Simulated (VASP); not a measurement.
Input of a VASP 6.6.1 run:

File INCAR:

```
  PREC = Accurate
  ENCUT = 400
  EDIFF = 1E-6
  ISMEAR = 0
  SIGMA = 0.02
  LREAL = F
  LASPH = T
  NELM = 120
  ALGO = Normal
  ISIF = 2
  LWAVE = F
  LCHARG = F
  GGA = PE
  NBANDS = 48
  GGA_COMPAT = F
```

The input KPOINTS:

```
regular mesh
0
Gamma
  2 2 2
```

The input POSCAR:

```
Si
1.0
    0.0000000000      5.4300000000      5.4300000000
    5.4300000000      0.0000000000      5.4300000000
    5.4300000000      5.4300000000      0.0000000000
Si
17
Direct
    0.0017829650      0.0021142726     -0.0101932781
    0.1247202578      0.1250165746      0.1229712707
   -0.0102411602     -0.0099656538      0.4987645488
    0.1128513812      0.1131591160      0.6214716390
    0.0005127993      0.4973483425      0.0052058011
    0.1301912523      0.6188632597      0.1261927256
    0.0031366483      0.4815493554      0.5095427256
    0.1262605893      0.6142815838      0.6328762431
    0.4970532228      0.0008016575      0.0052079190
    0.6185397790      0.1305226519      0.1261801105
    0.4812441068      0.0034260589      0.5095256906
    0.6139992634      0.1265138122      0.6328766114
    0.5019298343      0.5022605893      0.0091162063
    0.6268313996      0.6271205341      0.1328514733
    0.4984855433      0.4987385820      0.5065277164
    0.6190965930      0.6193840700      0.6373553407
    0.8608243094      0.8611307551      0.3700064457
```

Potentials or basis: VASP PAW PBE potentials, release 64 (Si).

The run is started by

```bash
$ cat potpaw_PBE.64/Si/POTCAR > POTCAR
$ mpirun -np 1 vasp_std > vasp.out
```

Problem. What does it give for the pressure?

Solution. 5.2 GPa.

Problem. Predict the largest force.

Solution. 0.166 eV/Å.

Problem. Estimate the band gap on the k mesh.

Solution. Zero (bands 34 and 35 overlap by 0.19 eV).

Forces on the atoms (eV/Å):
```
Si   0.014  0.014 -0.060
Si   0.002  0.002 -0.014
Si   0.062  0.062  0.068
Si   0.052  0.052  0.052
Si  -0.014 -0.022 -0.015
Si  -0.014 -0.015 -0.022
Si   0.017 -0.062  0.009
Si   0.003 -0.027  0.000
Si  -0.022 -0.014 -0.015
Si  -0.015 -0.013 -0.022
Si  -0.062  0.018  0.009
Si  -0.027  0.003  0.001
Si  -0.030 -0.029 -0.027
Si  -0.023 -0.023 -0.032
Si  -0.015 -0.015 -0.025
Si  -0.020 -0.020 -0.012
Si   0.092  0.092  0.104
```

Caveat: the k points lie up to 0.50 Å⁻¹ apart.

Time and hardware: the PBE single point behind this (17 atoms in its input) took 3.7 min of wall time on one MPI rank of Intel Xeon 8481C. The host was shared with other jobs.
